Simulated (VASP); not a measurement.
# SiC (F-43m) in VASP: settings compared, part 2 of 3

VASP 6.6.1. Earlier steps stand in the parts before.

### Step 3. G0W0 quasiparticle levels, r2SCAN

The input, POSCAR:

```
SiC
1.0
    0.0000000000      2.1780523476      2.1780523476
    2.1780523476      0.0000000000      2.1780523476
    2.1780523476      2.1780523476      0.0000000000
Si C
1 1
Direct
    0.0000000000      0.0000000000      0.0000000000
    0.2500000000      0.2500000000      0.2500000000
```

The input, INCAR.step1:

```
SYSTEM = SiC
PREC = Accurate ; ENCUT = 500
EDIFF = 1E-8 ; ISMEAR = 0
SIGMA = 0.01 ; LREAL = .False.
LASPH = .True. ; NELM = 60
ALGO = Normal ; LWAVE = .True.
LCHARG = .False. ; METAGGA = R2SCAN
LMIXTAU = .True.
```

The input, INCAR.step2:

```
SYSTEM = SiC
PREC = Accurate ; ENCUT = 500
EDIFF = 1E-8 ; ISMEAR = 0
SIGMA = 0.01 ; LREAL = .False.
LASPH = .True. ; NELM = 1
ALGO = Exact ; LWAVE = .True.
LCHARG = .False. ; METAGGA = R2SCAN
LMIXTAU = .True. ; NBANDS = 58
LOPTICS = .True. ; ISTART = 1
```

The input, INCAR.step3:

```
SYSTEM = SiC
PREC = Accurate ; ENCUT = 500
EDIFF = 1E-8 ; ISMEAR = 0
SIGMA = 0.01 ; LREAL = .False.
LASPH = .True. ; ALGO = EVGW0
LWAVE = .False. ; LCHARG = .False.
METAGGA = R2SCAN ; LMIXTAU = .True.
NELMGW = 1 ; NBANDS = 58
ENCUTGW = 60 ; NOMEGA = 48
PRECFOCK = Fast ; ISTART = 1
NBANDSGW = 12
```

The input, KPOINTS:

```
regular mesh
0
Gamma
  4 4 4
  0 0 0
```

Potentials or basis: VASP PAW PBE potentials, release 64 (Si_GW, C_GW).

On the command line:

```console
> cat potpaw_PBE.64/Si_GW/POTCAR potpaw_PBE.64/C_GW/POTCAR > POTCAR
> cp INCAR.step1 INCAR
> mpirun -np 1 vasp_std > vasp.out
> cp INCAR.step2 INCAR
> mpirun -np 1 vasp_std > vasp.out
> cp INCAR.step3 INCAR
> mpirun -np 1 vasp_std > vasp.out
```

OUTCAR:

```text
SYSTEM = SiC
   PREC = Accurate
   ENCUT = 500
   EDIFF = 1E-8
   ISMEAR = 0
   LREAL = .False.
   LASPH = .True.
   METAGGA = R2SCAN
   NELMGW = 1
   ENCUTGW = 60
   PRECFOCK = Fast
   ISTART = 1

 ion  position               nearest neighbor table
   1  0.000  0.000  0.000-   2 1.89   2 1.89   2 1.89   2 1.89
   2  0.250  0.250  0.250-   1 1.89   1 1.89   1 1.89   1 1.89

  LATTYP: Found a face centered cubic cell.
 ALAT       =     4.3561046952

  Lattice vectors:

 A1 = (   0.0000000000,   2.1780523476,   2.1780523476)
 A2 = (   2.1780523476,   0.0000000000,   2.1780523476)
 A3 = (   2.1780523476,   2.1780523476,   0.0000000000)

Analysis of symmetry for initial positions (statically):
=====================================================================
 Subroutine PRICEL returns:
 Original cell was already a primitive cell.

 Routine SETGRP: Setting up the symmetry group for a
 face centered cubic supercell.

 Subroutine GETGRP returns: Found 24 space group operations
 (whereof 24 operations were pure point group operations)
 out of a pool of 48 trial point group operations.

The static configuration has the point symmetry T_d .

Analysis of symmetry for dynamics (positions and initial velocities):
=====================================================================
 Subroutine PRICEL returns:
 Original cell was already a primitive cell.

 Routine SETGRP: Setting up the symmetry group for a
 face centered cubic supercell.

 Subroutine GETGRP returns: Found 24 space group operations
 (whereof 24 operations were pure point group operations)
 out of a pool of 48 trial point group operations.

The dynamic configuration has the point symmetry T_d .

 Subroutine INISYM returns: Found 24 space group operations
 (whereof 24 operations are pure point group operations),
 and found     1 'primitive' translations

----------------------------------------------------------------------------------------

                                     Primitive cell

  volume of cell :      20.6650

  direct lattice vectors                    reciprocal lattice vectors
     0.000000000  2.178052348  2.178052348    -0.229562894  0.229562894  0.229562894
     2.178052348  0.000000000  2.178052348     0.229562894 -0.229562894  0.229562894
     2.178052348  2.178052348  0.000000000     0.229562894  0.229562894 -0.229562894

  length of vectors
     3.080231170  3.080231170  3.080231170     0.397614596  0.397614596  0.397614596

  position of ions in fractional coordinates (direct lattice)
     0.000000000  0.000000000  0.000000000
     0.250000000  0.250000000  0.250000000

  ion indices of the primitive-cell ions
   primitive index   ion index
                 1           1
                 2           2

----------------------------------------------------------------------------------------

 KPOINTS: regular mesh

Automatic generation of k-mesh.
 Grid dimensions read from file:
 generate k-points for:    4    4    4

 Generating k-lattice:

  Cartesian coordinates                     Fractional coordinates (reciprocal lattice)
    -0.057390723  0.057390723  0.057390723     0.250000000  0.000000000  0.000000000
     0.057390723 -0.057390723  0.057390723     0.000000000  0.250000000  0.000000000
     0.057390723  0.057390723 -0.057390723     0.000000000  0.000000000  0.250000000

  Length of vectors
     0.099403649  0.099403649  0.099403649

  Shift w.r.t. Gamma in fractional coordinates (k-lattice)
     0.000000000  0.000000000  0.000000000

 Subroutine IBZKPT returns following result:
 ===========================================

 Found      8 irreducible k-points:

 Following reciprocal coordinates:
            Coordinates               Weight
  0.000000  0.000000  0.000000      1.000000
  0.250000  0.000000  0.000000      8.000000
  0.500000  0.000000  0.000000      4.000000
  0.250000  0.250000  0.000000      6.000000
  0.500000  0.250000  0.000000     24.000000
 -0.250000  0.250000  0.000000     12.000000
  0.500000  0.500000  0.000000      3.000000
 -0.250000  0.500000  0.250000      6.000000
   k-points           NKPTS =      8   k-points in BZ     NKDIM =     64   number of bands    NBANDS=     58
   number of dos      NEDOS =    301   number of ions     NIONS =      2
   total plane-waves  NPLWV =  13824
   dimension x,y,z NGX =    24 NGY =   24 NGZ =   24
   dimension x,y,z NGXF=    48 NGYF=   48 NGZF=   48
   ions per type =               1   1
   NGX,Y,Z   is equivalent  to a cutoff of  12.95, 12.95, 12.95 a.u.
   NGXF,Y,Z  is equivalent  to a cutoff of  25.91, 25.91, 25.91 a.u.
 SYSTEM =  SiC
   PREC   = accura    normal or accurate (medium, high low for compatibility)
   ISTART =      1    job   : 0-new  1-cont  2-samecut
   ICHARG =      0    charge: 1-file 2-atom 10-const
   ISPIN  =      1    spin polarized calculation?
   LNONCOLLINEAR =      F non collinear calculations
   LSORBIT =      F    spin-orbit coupling
   LASPH  =      T    aspherical Exc in radial PAW
   ENCUT  =  500.0 eV  36.75 Ry    6.06 a.u.   5.62  5.62  5.62*2*pi/ulx,y,z
   NELM   =     60;   NELMIN=  2; NELMDL=  0     # of ELM steps
   EDIFF  = 0.1E-07   stopping-criterion for ELM
   LREAL  =      F    real-space projection
   EDIFFG = 0.1E-06   stopping-criterion for IOM
   NSW    =      0    number of steps for IOM
   IBRION =     -1    ionic relax: 0-MD 1-quasi-New 2-CG
   NFREE  =      0    steps in history (QN), initial steepest desc. (CG)
   ISIF   =      0    stress and relaxation
   ISYM   =      3    0-nonsym 1-usesym 2-fastsym
   POTIM  = 0.5000    time-step for ionic-motion
   TEBEG  =    0.0;   TEEND  =   0.0 temperature during run
   PSTRESS=    0.0 pullay stress
   NELECT =       8.0000    total number of electrons
   NUPDOWN=      -1.0000    fix difference up-down
   EMIN   =  10.00;   EMAX   =-10.00  energy-range for DOS
   EFERMI =   0.00;   METHOD = LEGACY
   ISMEAR =     0;   SIGMA  =   0.01  broadening in eV -4-tet -1-fermi 0-gaus
   EFERMI_NEDOS =   21; number of points for ismear=-14 and -15
   IALGO  =     38    algorithm
   IMIX   =      4    mixing-type and parameters
     AMIX     =   0.40;   BMIX     =  1.00
     AMIX_MAG =   1.60;   BMIX_MAG =  1.00
  volume/ion in A,a.u.               =      10.33        69.73
  Fermi-wavevector in a.u.,A,eV,Ry     =   1.193145  2.254717 19.369182  1.423595
  Thomas-Fermi vector in A             =   2.329166
   LORBIT       =      0    0 simple, 1 ext, 2 COOP (PROOUT), +10 PAW based schemes
   METAGGA = R2SCAN    functional components
   LHFCALC =     T    Hartree Fock is set to
   PRECFOCK=fast      Normal, Fast or Accurate (Low or Medium for compatibility)
   ENCUT4O =  -1.0   cutoff for four orbital integrals eV
   NKREDX  =     1    reduce k-point grid by
   NKREDY  =     1    reduce k-point grid by
   NKREDZ  =     1    reduce k-point grid by
   AEXX    =    1.0000 exact exchange contribution
   HFSCREEN=    0.0000 screening length (either q_TF or 0.3 A-1)
   HFSCREENC=   0.0000 screening length for correlation (either q_TF or 0.3 A-1)
   ENCUTFOCK=  -1.0 apply spherical cutoff to Coloumb kernel
   IVDW    =     0    specifies the selected vdW correction
   LEPSILON=     F    determine dielectric tensor
   LRPA    =     F    only Hartree local field effects (RPA)
   LRPAFORCE           =     F    calculate RPA forces
   ENCUTGW             =  60.0    cutoff for response function in eV
   ENCUTGWSOFT         =  48.0    soft cutoff for Coulomb kernel in GW response function in eV
   ENCUTLF             =  -1.0    cutoff for local field effects
   NELMGW              =     1    number of iterations in solving QP/BSE equation
   NELMHF              =     1    number of iterations in the inner HF iteration
   NKREDLFX            =     1    NKREDLFY  =   1   NKREDLFZ  =   1
 non-spin polarized calculation
 Gauss-broadening in eV      SIGMA  =   0.01
  energy-cutoff  :      500.00
  volume of cell :       20.66
 maximum number of plane-waves:       544
 NGX is ok and might be reduce to    24
  NGX = 14; NGY = 14; NGZ = 14
   NGX = 11   NGY = 11   NGZ = 11
 maximum number of plane-waves:        28
 NGX is ok and might be reduce to    10

 QP shifts <psi_nk| G(iteration)W_0 |psi_nk>: iteration 1
 for sc-GW calculations column KS-energies equals QP-energies in previous step
 and V_xc(KS)=  KS-energies - (<T + V_ion + V_H > + <T+V_H+V_ion>^1  + <V_x>^1)

 k-point   1 :       0.0000    0.0000    0.0000
  band No.  KS-energies  QP-energies   sigma(KS)   V_xc(KS)     V^pw_x(r,r')   Z            occupation Imag(sigma)

      1      -8.5075      -8.7251     -14.0488     -13.7565     -21.7960       0.7440       2.0000       1.4210
      2       7.7026       7.6801     -15.0208     -14.9928     -17.6968       0.8039       2.0000       0.0899
      3       7.7026       7.6801     -15.0208     -14.9928     -17.6968       0.8039       2.0000       0.0899
      4       7.7026       7.6801     -15.0208     -14.9928     -17.6968       0.8039       2.0000       0.0899
      5      14.5382      15.0319     -12.0266     -12.6484      -7.0937       0.7940       0.0000      -0.1186
      6      15.5179      16.0435     -10.4322     -11.0860      -5.6476       0.8039       0.0000      -0.1139
      7      15.5179      16.0435     -10.4322     -11.0860      -5.6476       0.8039       0.0000      -0.1139
      8      15.5179      16.0435     -10.4322     -11.0860      -5.6476       0.8039       0.0000      -0.1139
      9      22.8599      23.3955     -10.1917     -10.8648      -4.5184       0.7956       0.0000      -0.2685
     10      22.8599      23.3955     -10.1917     -10.8648      -4.5184       0.7956       0.0000      -0.2685
     11      25.3905      24.9078      -9.1817      -8.5752      -2.7974       0.7958       0.0000      -0.4840
     12      26.0428      25.8404      -9.5028      -9.2486      -2.9062       0.7964       0.0000      -0.7201
[... 100 lines left out ...]
      1      -3.1820      -3.1339     -15.4145     -15.4793     -22.1069       0.7426       2.0000       0.6754
      2       0.4335       0.0374     -13.6782     -13.1555     -18.0799       0.7577       2.0000       0.2722
      3       2.5024       2.0964     -13.5518     -13.0291     -17.1229       0.7766       2.0000       0.1647
      4       2.8656       2.4443     -13.1581     -12.6199     -16.3727       0.7829       2.0000       0.1436
      5      13.4117      13.8695     -11.1559     -11.7242      -6.8821       0.8055       0.0000      -0.0996
      6      17.8031      18.1715     -10.4443     -10.9116      -4.8377       0.7883       0.0000      -0.1929
      7      17.9124      18.7026     -11.7196     -12.7203      -6.5043       0.7896       0.0000      -0.1610
      8      18.1345      18.4131     -10.1437     -10.4888      -5.1346       0.8071       0.0000      -0.1446
      9      23.0250      23.4552     -11.3292     -11.8964      -4.5398       0.7583       0.0000      -0.4488
     10      26.2718      26.5001     -10.7611     -11.0564      -3.9493       0.7734       0.0000      -0.6103
     11      29.9439      30.5132     -11.5217     -12.2575      -4.5860       0.7737       0.0000      -0.7791
     12      33.1965      33.4552     -11.2939     -11.6269      -4.1029       0.7769       0.0000      -1.1646
```

It took 92 s on 1 thread of Intel Xeon 8259CL, shared host; peak memory 0.2 GiB.

Results:

| Quantity | Value |
| --- | --- |
| Band gap on the k mesh, mean-field level | 1.69 eV, indirect (least direct gap 5.04 eV) |
| Quasiparticle gap | 1.90 eV |
| Least direct quasiparticle gap | 5.52 eV |

Caveat: the k points lie up to 0.62 Å⁻¹ apart; bands, screening cutoff and mesh are small and nothing is extrapolated, so the quasiparticle values aren't converged.

(Part 2 of 3 ends here.)
